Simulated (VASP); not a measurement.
## Ga15N15F (a cell with a defect): single point with PBE

The system is Ga15N15F (a cell with a defect).

```xyz
31
Lattice="6.4372 0.0000 0.0000 -3.2186 5.5748 0.0000 0.0000 0.0000 10.4871" Properties=species:S:1:pos:R:3 pbc="T T T"
Ga    1.6512    0.9233    2.4221
Ga   -0.1875    1.9085    5.3065
Ga    1.6946    0.9552    7.8186
Ga    0.0045    1.8564   10.4573
Ga    0.0349    3.7054    2.6017
Ga   -1.6347    4.4814    5.3050
Ga    0.0388    3.7110    7.8719
Ga   -1.6038    4.6459   10.4534
Ga    4.8574    0.8956    2.6276
Ga    4.8250    0.9261    7.8440
Ga    3.2440    1.8717   10.4397
Ga    3.2326    3.7168    2.6290
Ga    1.5919    4.6266    5.2910
Ga    3.2419    3.6752    7.8425
Ga    1.6193    4.6473   10.4716
F     1.5636    0.9044    4.5134
N     0.0253    1.8512    1.9716
N     1.6205    0.9335    9.8487
N     0.0335    1.8455    7.2180
N     0.0050    3.7042    4.5904
N    -1.5789    4.6278    1.9711
N     0.0085    3.7140    9.8380
N    -1.5790    4.6520    7.2256
N     4.9423    0.8131    4.5437
N     3.2653    1.8634    1.9797
N     4.8495    0.9226    9.8481
N     3.2714    1.8635    7.2888
N     3.2003    3.9138    4.5330
N     1.6226    4.6264    1.9510
N     3.2303    3.7318    9.8487
N     1.6341    4.6345    7.2416
```

```
Program             : VASP 6.6.1
Task                : single point
Functional          : PBE
Potentials or basis : VASP PAW PBE potentials, release 64 (Ga_d, F, N)
Cutoff              : 520 eV
k mesh              : 1 × 1 × 1, shifted
Occupations         : gaussian, width 0.01 eV
Spin                : collinear spin
Fixed moment        : 1 μB
```

```
Pressure                                              : 0.5 GPa
Largest force                                         : 0.148 eV/Å
Net moment                                            : 1.00 μB per cell
Site moments                                          : Ga -0.00, +0.00, -0.01 (each value once); F +0.00; N +0.00, +0.01, -0.00, +0.27, +0.13 (each value once) μB
Valence electrons inside the program's atomic spheres : Ga 11.77, 11.79, 11.81, 11.83, 11.82, 11.78, 11.84, 11.80, 11.87 (each value once); F 6.07; N 3.72, 3.71, 3.68, 3.69, 3.73 (each value once)
```

Forces on the atoms (eV/Å):
```
Ga  -0.019  0.028 -0.023
Ga  -0.074 -0.058 -0.073
Ga  -0.118  0.009 -0.009
Ga   0.040 -0.004  0.010
Ga  -0.049  0.039  0.013
Ga  -0.047 -0.119 -0.062
Ga  -0.041  0.025  0.011
Ga   0.073 -0.027  0.030
Ga  -0.052  0.037  0.108
Ga   0.011 -0.011  0.006
Ga   0.054 -0.039  0.057
Ga  -0.056  0.044  0.075
Ga   0.109  0.026 -0.096
Ga  -0.069  0.111 -0.022
Ga   0.034 -0.031  0.033
F    0.013 -0.017  0.048
N   -0.033  0.009  0.002
N    0.031 -0.027 -0.060
N    0.042  0.006  0.041
N   -0.028  0.063  0.007
N    0.040  0.031 -0.047
N   -0.004  0.000 -0.019
N    0.022 -0.005 -0.058
N    0.131  0.005  0.001
N   -0.030 -0.055 -0.048
N    0.001  0.009  0.002
N   -0.003 -0.006  0.019
N    0.013 -0.024  0.076
N   -0.006  0.009 -0.035
N    0.006 -0.022 -0.050
N    0.011 -0.007  0.064
```

Stress tensor (GPa, compression positive):
```
-0.43 -0.05  0.07
-0.05 -0.27  0.05
 0.07  0.05  2.19
```

Wall time 36 min on 1 thread of Intel(R) Xeon(R) Platinum 8488C (Sapphire Rapids), on a shared host, peak memory 0.86 GiB.

Caveat: the k points lie up to 0.56 Å⁻¹ apart; the total moment is fixed, so each spin has its own Fermi level and the state may be an excited one.
